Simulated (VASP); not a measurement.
# NbAs (I4_1md) in VASP: notebook

The runs below take NbAs through relaxation of cell and atoms, single point, with revPBE, RPBE, r2SCAN, PBEsol+U.

Program: VASP 6.6.1. These are calculated values, not measurements. Logs are shortened: lines on timing, memory, paths and dates and some standing lists are left out, and cuts for length are marked.

### Step 1. The cell of the first run

Symmetry: I4_1md, No. 109, tetragonal system. Conventional cell: a = 3.452 Å, b = 3.452 Å, c = 11.680 Å, α = 90.00°, β = 90.00°, γ = 90.00°. Within 3.5 Å of Nb (site symmetry 2mm) lie 6 As at 2.60 to 2.63 Å and 8 Nb at 3.39 to 3.45 Å. As (site symmetry 2mm) has 6 Nb at 2.60 to 2.63 Å and 8 As at 3.39 to 3.45 Å within 3.5 Å.

### Step 2. Relaxation of cell and atoms, revPBE

INCAR reads:

```
PREC = Accurate
ENCUT = 600
EDIFF = 1E-7
ISMEAR = -1
SIGMA = 0.05
LREAL = F
LASPH = T
NELM = 100
ALGO = Normal
ISIF = 3
LWAVE = F
LCHARG = F
GGA = RE
IBRION = 2
NSW = 60
EDIFFG = -0.01
```

KPOINTS reads:

```
regular mesh
0
Gamma
  11 11 11
```

POSCAR reads:

```
NbAs
1.0
   -1.7258500000      1.7258500000      5.8400000000
    1.7258500000     -1.7258500000      5.8400000000
    1.7258500000      1.7258500000     -5.8400000000
Nb As
2 2
Direct
    0.5000000000      0.0000000000      0.5000000000
    0.7500000000      0.7500000000      0.0000000000
    0.9160000000      0.4160000000      0.5000000000
    0.1660000000      0.1660000000      0.0000000000
```

Potentials or basis: VASP PAW PBE potentials, release 64 (Nb_sv, As).

Started as:

```bash
$ cat potpaw_PBE.64/Nb_sv/POTCAR potpaw_PBE.64/As/POTCAR > POTCAR
$ mpirun -np 1 vasp_std > vasp.out
```

OUTCAR:

```text
PREC = Accurate
   ENCUT = 600
   EDIFF = 1E-7
   ISMEAR = -1
   LREAL = F
   LASPH = T
   NELM = 100
   ISIF = 3
   GGA = RE
   IBRION = 2
   NSW = 60
   EDIFFG = -0.01

 ion  position               nearest neighbor table
   1  0.500  0.000  0.500-   4 2.60   4 2.60   3 2.63   3 2.63   3 2.63   3 2.63
   2  0.750  0.750  0.000-   3 2.60   3 2.60   4 2.63   4 2.63   4 2.63   4 2.63
   3  0.916  0.416  0.500-   2 2.60   2 2.60   1 2.63   1 2.63   1 2.63   1 2.63
   4  0.166  0.166  0.000-   1 2.60   1 2.60   2 2.63   2 2.63   2 2.63   2 2.63

  LATTYP: Found a body centered tetragonal cell.
 ALAT       =     3.4517000000
 C/A-ratio  =     3.3838398470

  Lattice vectors:

 A1 = (  -1.7258500000,   1.7258500000,   5.8400000000)
 A2 = (   1.7258500000,  -1.7258500000,   5.8400000000)
 A3 = (   1.7258500000,   1.7258500000,  -5.8400000000)

Analysis of symmetry for initial positions (statically):
=====================================================================
 Subroutine PRICEL returns:
 Original cell was already a primitive cell.

 Routine SETGRP: Setting up the symmetry group for a
 body centered tetragonal supercell.

 Subroutine GETGRP returns: Found  8 space group operations
 (whereof  4 operations were pure point group operations)
 out of a pool of 16 trial point group operations.

The static configuration has the point symmetry C_2v.
 The point group associated with its full space group is C_4v.

Analysis of symmetry for dynamics (positions and initial velocities):
=====================================================================
 Subroutine PRICEL returns:
 Original cell was already a primitive cell.

 Routine SETGRP: Setting up the symmetry group for a
 body centered tetragonal supercell.

 Subroutine GETGRP returns: Found  8 space group operations
 (whereof  4 operations were pure point group operations)
 out of a pool of 16 trial point group operations.

The dynamic configuration has the point symmetry C_2v.
 The point group associated with its full space group is C_4v.

 Subroutine INISYM returns: Found  8 space group operations
 (whereof  4 operations are pure point group operations),
 and found     1 'primitive' translations

----------------------------------------------------------------------------------------

                                     Primitive cell

  volume of cell :      69.5791

  direct lattice vectors                    reciprocal lattice vectors
    -1.725850000  1.725850000  5.840000000     0.000000000  0.289712316  0.085616438
     1.725850000 -1.725850000  5.840000000     0.289712316  0.000000000  0.085616438
[... 100 lines left out ...]
   NELECT =      36.0000    total number of electrons
   NUPDOWN=      -1.0000    fix difference up-down
   EMIN   =  10.00;   EMAX   =-10.00  energy-range for DOS
   EFERMI =   0.00;   METHOD = LEGACY
   ISMEAR =    -1;   SIGMA  =   0.05  broadening in eV -4-tet -1-fermi 0-gaus
   EFERMI_NEDOS =   21; number of points for ismear=-14 and -15
   IALGO  =     38    algorithm
   IMIX   =      4    mixing-type and parameters
     AMIX     =   0.40;   BMIX     =  1.00
     AMIX_MAG =   1.60;   BMIX_MAG =  1.00
  volume/ion in A,a.u.               =      17.39       117.39
  Fermi-wavevector in a.u.,A,eV,Ry     =   1.314264  2.483599 23.501213  1.727290
  Thomas-Fermi vector in A             =   2.444529
   LORBIT       =      0    0 simple, 1 ext, 2 COOP (PROOUT), +10 PAW based schemes
   GGA     = RE    functional components
   LHFCALC =     F    Hartree Fock is set to
   AEXX    =    0.0000 exact exchange contribution
   IVDW    =     0    specifies the selected vdW correction
   LEPSILON=     F    determine dielectric tensor
   LRPA    =     F    only Hartree local field effects (RPA)
 conjugate gradient relaxation of ions
 non-spin polarized calculation
  energy-cutoff  :      600.00
  volume of cell :       69.58
 maximum number of plane-waves:      2341
 NGX is ok and might be reduce to    54

--------------------------------------- Ionic step        1  -------------------------------------------

 number of electron      35.9999999 magnetization

 Free energy of the ion-electron system (eV)
  ---------------------------------------------------
  ext. energy  EPLUGINS =         0.00000000
  ---------------------------------------------------
  free energy    TOTEN  =       -30.96838095 eV

  energy without entropy =      -30.96222001  energy(sigma->0) =      -30.96530048

------------------------ aborting loop because EDIFF is reached ----------------------------------------

  FORCE on cell =-STRESS in cart. coord.  units (eV):
  Direction    XX          YY          ZZ          XY          YZ          ZX
  --------------------------------------------------------------------------------------
  -------------------------------------------------------------------------------------
  Total        2.1664049      2.1664049      2.3832234      0.0000000      0.0000000      0.0000000
  in kB       49.8851491     49.8851491     54.8777632      0.0000000      0.0000000      0.0000000
  external PRESSURE =      51.5493538 kB  Pullay stress =       0.0000000 kB
[... 291 lines left out ...]
--------------------------------------- Ionic step        9  -------------------------------------------

 number of electron      36.0000000 magnetization

 Free energy of the ion-electron system (eV)
  ---------------------------------------------------
  ext. energy  EPLUGINS =         0.00000000
  ---------------------------------------------------
  free energy    TOTEN  =       -31.00870363 eV

  energy without entropy =      -31.00254801  energy(sigma->0) =      -31.00562582

 E-fermi :   9.3320     XC(G=0): -11.6676

 val. band max:        9.3220950666   @ k =  -0.0909   0.4545   0.0909
 cond. band min:       9.3588600298   @ k =  -0.0909   0.4545   0.0909
 fundamental gap:      0.0367649632
 Fermi energy:         9.3320429355

 k-point     1 :       0.0000    0.0000    0.0000
  band No.  band energies     occupation
      1     -45.8749      2.00000
      2     -45.8504      2.00000
      3     -22.0537      2.00000
      4     -21.9728      2.00000
      5     -21.9728      2.00000
      6     -21.8311      2.00000
[... 589 lines left out ...]
     21      11.3195      0.00000
     22      11.8403      0.00000

 [... further k-points ...]

------------------------ aborting loop because EDIFF is reached ----------------------------------------

  FORCE on cell =-STRESS in cart. coord.  units (eV):
  Direction    XX          YY          ZZ          XY          YZ          ZX
  --------------------------------------------------------------------------------------
  -------------------------------------------------------------------------------------
  Total        0.0089810      0.0089810      0.0342745      0.0000000      0.0000000      0.0000000
  in kB        0.2007760      0.2007760      0.7662283      0.0000000      0.0000000      0.0000000
  external PRESSURE =       0.3892601 kB  Pullay stress =       0.0000000 kB
[... 19 lines left out ...]
  FREE ENERGIE OF THE ION-ELECTRON SYSTEM (eV)
  ---------------------------------------------------
  free  energy   TOTEN  =       -31.0087036290 eV

  energy  without entropy=      -31.0025480102  energy(sigma->0) =      -31.00562582

 reached required accuracy - stopping structural energy minimisation
```

CONTCAR:

```text
NbAs
   1.00000000000000
    -1.7431739510763735    1.7431739510763735    5.8963407389539917
     1.7431739510763735   -1.7431739510763735    5.8963407389539917
     1.7431739510763735    1.7431739510763735   -5.8963407389539917
  Nb              As
     2     2
Direct
     0.4988828740362570    0.9988828740362570    0.5000000000000000
     0.7488828740362570    0.7488828740362570    1.0000000000000000
     0.9171171259637398    0.4171171259637398    0.5000000000000000
     0.1671171259637400    0.1671171259637400    0.0000000000000000

  0.00000000E+00  0.00000000E+00  0.00000000E+00
  0.00000000E+00  0.00000000E+00  0.00000000E+00
  0.00000000E+00  0.00000000E+00  0.00000000E+00
  0.00000000E+00  0.00000000E+00  0.00000000E+00
```

It took 52 min on 1 thread of Intel Xeon 6975P-C (Granite Rapids), shared host; peak memory 0.59 GiB.

What came out:

| Property | Result |
| --- | --- |
| Free energy | -31.0087 eV |
| Relaxed volume | 17.92 Å³/atom |
| Relaxed cell | a = 6.391 Å, b = 6.391 Å, c = 6.391 Å, α = 148.34°, β = 148.34°, γ = 45.38° |
| Space group after relaxing (to 0.1 Å) | I4_1md (No. 109) |
| Energy gained by relaxing | 10.1 meV/atom |
| Ionic steps | 9 |
| Pressure after relaxing | 0.0 GPa |
| Largest force after relaxing | 0.004 eV/Å |
| Band gap on the k mesh | 0.04 eV |

Forces on the atoms (eV/Å):
```
Nb   0.000  0.000  0.004
Nb   0.000  0.000  0.004
As   0.000  0.000 -0.004
As   0.000  0.000 -0.004
```

The path:
```
step  energy change (eV)  largest force (eV/Å)  pressure (GPa)  volume (Å³)
   1              0.0000                0.3020            5.15        69.58
   2              0.0446                0.0667           -7.05        75.37
   3             -0.0385                0.1302           -0.29        71.85
   4             -0.0385                0.1332           -0.19        71.80
   5             -0.0401                0.0022            0.08        71.68
   6             -0.0402                0.0116            0.06        71.69
   7             -0.0403                0.0022           -0.08        71.74
   8             -0.0403                0.0015           -0.14        71.76
   9             -0.0403                0.0036            0.04        71.67
```

Final structure:
```
Nb As
1.0
    -1.74317    1.74317    5.89634
     1.74317   -1.74317    5.89634
     1.74317    1.74317   -5.89634
Nb As
2 2
Cartesian
  1.7432 0.0000 5.8832
  1.7432 1.7432 2.9350
  0.0000 1.7432 4.9189
  0.0000 0.0000 1.9708
```

Caveat: the PAW data sets were made with another functional, which shifts forces and pressure a little.

### Step 3. Single point, RPBE

This run uses another cell than the first one, of 18.01 Å³/atom.

INCAR reads:

```
SYSTEM = NbAs
PREC = Accurate
ENCUT = 520
EDIFF = 1E-6
ISMEAR = -1
SIGMA = 0.05
LREAL = .FALSE.
LASPH = .TRUE.
NELM = 60
ALGO = Normal
ISIF = 2
LWAVE = .FALSE.
LCHARG = .FALSE.
GGA = RP
NBANDS = 26
```

KPOINTS reads:

```
Automatic mesh
0
G
  11 11 11
  0 0 0
```

POSCAR reads:

```
NbAs
1.0
   -1.7453049743      1.7453049743      5.9134579689
    1.7453049743     -1.7453049743      5.9134579689
    1.7453049743      1.7453049743     -5.9134579689
Nb As
2 2
Direct
    0.4989787546     -0.0010212454      0.5000000000
    0.7489787546      0.7489787546      0.0000000000
    0.9170212454      0.4170212454      0.5000000000
    0.1670212454      0.1670212454      0.0000000000
```

Potentials or basis: VASP PAW PBE potentials, release 64 (Nb_sv, As).

Started as:

```bash
$ cat potpaw_PBE.64/Nb_sv/POTCAR potpaw_PBE.64/As/POTCAR > POTCAR
$ mpirun -np 1 vasp_std > vasp.out
```

OUTCAR:

```text
SYSTEM = NbAs
   PREC = Accurate
   ENCUT = 520
   EDIFF = 1E-6
   ISMEAR = -1
   LREAL = .FALSE.
   LASPH = .TRUE.
   NELM = 60
   ISIF = 2
   GGA = RP

 ion  position               nearest neighbor table
   1  0.499  0.999  0.500-   4 2.64   4 2.64   3 2.65   3 2.65   3 2.65   3 2.65
   2  0.749  0.749  0.000-   3 2.64   3 2.64   4 2.65   4 2.65   4 2.65   4 2.65
   3  0.917  0.417  0.500-   2 2.64   2 2.64   1 2.65   1 2.65   1 2.65   1 2.65
   4  0.167  0.167  0.000-   1 2.64   1 2.64   2 2.65   2 2.65   2 2.65   2 2.65

  LATTYP: Found a body centered tetragonal cell.
 ALAT       =     3.4906099486
 C/A-ratio  =     3.3882089698

  Lattice vectors:

 A1 = (  -1.7453049743,   1.7453049743,   5.9134579689)
 A2 = (   1.7453049743,  -1.7453049743,   5.9134579689)
 A3 = (   1.7453049743,   1.7453049743,  -5.9134579689)

Analysis of symmetry for initial positions (statically):
=====================================================================
 Subroutine PRICEL returns:
 Original cell was already a primitive cell.

 Routine SETGRP: Setting up the symmetry group for a
 body centered tetragonal supercell.

 Subroutine GETGRP returns: Found  8 space group operations
[... 172 lines left out ...]
 val. band max:        9.2851508436   @ k =  -0.1818  -0.4545   0.1818
 cond. band min:       9.3079897697   @ k =  -0.0909   0.4545   0.0909
 fundamental gap:      0.0228389261
 Fermi energy:         9.2905867670

 k-point     1 :       0.0000    0.0000    0.0000
  band No.  band energies     occupation
      1     -45.9357      2.00000
      2     -45.9121      2.00000
      3     -22.1088      2.00000
      4     -22.0304      2.00000
      5     -22.0304      2.00000
      6     -21.8907      2.00000
[... 685 lines left out ...]
     25      12.8832      0.00000
     26      14.2688      0.00000

 [... further k-points ...]

------------------------ aborting loop because EDIFF is reached ----------------------------------------

  FORCE on cell =-STRESS in cart. coord.  units (eV):
  Direction    XX          YY          ZZ          XY          YZ          ZX
  --------------------------------------------------------------------------------------
  -------------------------------------------------------------------------------------
  Total       -0.0319418     -0.0319418     -0.0591555      0.0000000      0.0000000      0.0000000
  in kB       -0.7102737     -0.7102737     -1.3154121      0.0000000      0.0000000      0.0000000
  external PRESSURE =      -0.9119865 kB  Pullay stress =       0.0000000 kB

 VOLUME and BASIS-vectors are now :
 -----------------------------------------------------------------------------
  energy-cutoff  :      520.00
  volume of cell :       72.05
      direct lattice vectors                 reciprocal lattice vectors
    -1.745304974  1.745304974  5.913457969     0.000000000  0.286482883  0.084552897
     1.745304974 -1.745304974  5.913457969     0.286482883  0.000000000  0.084552897
     1.745304974  1.745304974 -5.913457969     0.286482883  0.286482883  0.000000000

 POSITION                                       TOTAL-FORCE (eV/Angst)
 -----------------------------------------------------------------------------------
      1.74530      0.00000      5.90138         0.000000     -0.000000     -0.006830
      0.00000      0.00000      8.85811        -0.000000      0.000000     -0.006830
      0.00000      1.74530      4.93208        -0.000000     -0.000000      0.006830
      0.00000      0.00000      1.97535         0.000000      0.000000      0.006830
 -----------------------------------------------------------------------------------
    total drift:                               -0.000000     -0.000000      0.000934

  FREE ENERGIE OF THE ION-ELECTRON SYSTEM (eV)
  ---------------------------------------------------
  free  energy   TOTEN  =       -30.6642206936 eV

  energy  without entropy=      -30.6580043388  energy(sigma->0) =      -30.66111252
```

stdout:

```text
POSCAR found type information on POSCAR NbAs
 POSCAR found :  2 types and       4 ions
 scaLAPACK will be used
 -----------------------------------------------------------------------------
|                                                                             |
|                                                                             |
|     You enforced a specific xc type in the INCAR file but a different       |
|     I HOPE YOU KNOW WHAT YOU ARE DOING!                                     |
|                                                                             |
 -----------------------------------------------------------------------------

 LDA part: xc-table for (Slater+PW92), standard interpolation
 POSCAR, INCAR and KPOINTS ok, starting setup
 FFT: planning ... GRIDC
 FFT: planning ... GRID_SOFT
 FFT: planning ... GRID
 WAVECAR not read
 entering main loop
```

Run time: 8.4 min. Hardware: 1 thread of AMD EPYC 7R13, shared host; peak memory 0.46 GiB.

Results:

| Quantity | Value |
| --- | --- |
| Free energy | -30.6642 eV |
| Pressure | -0.1 GPa |
| Largest force | 0.007 eV/Å |
| Band gap on the k mesh | 0.02 eV |

Forces in eV/Å, atoms in the order of the input:
```
Nb   0.000  0.000 -0.007
Nb   0.000  0.000 -0.007
As   0.000  0.000  0.007
As   0.000  0.000  0.007
```

Caveat: the PAW data sets were made with another functional, which shifts forces and pressure a little.

(Part 1 of 2 ends here.)
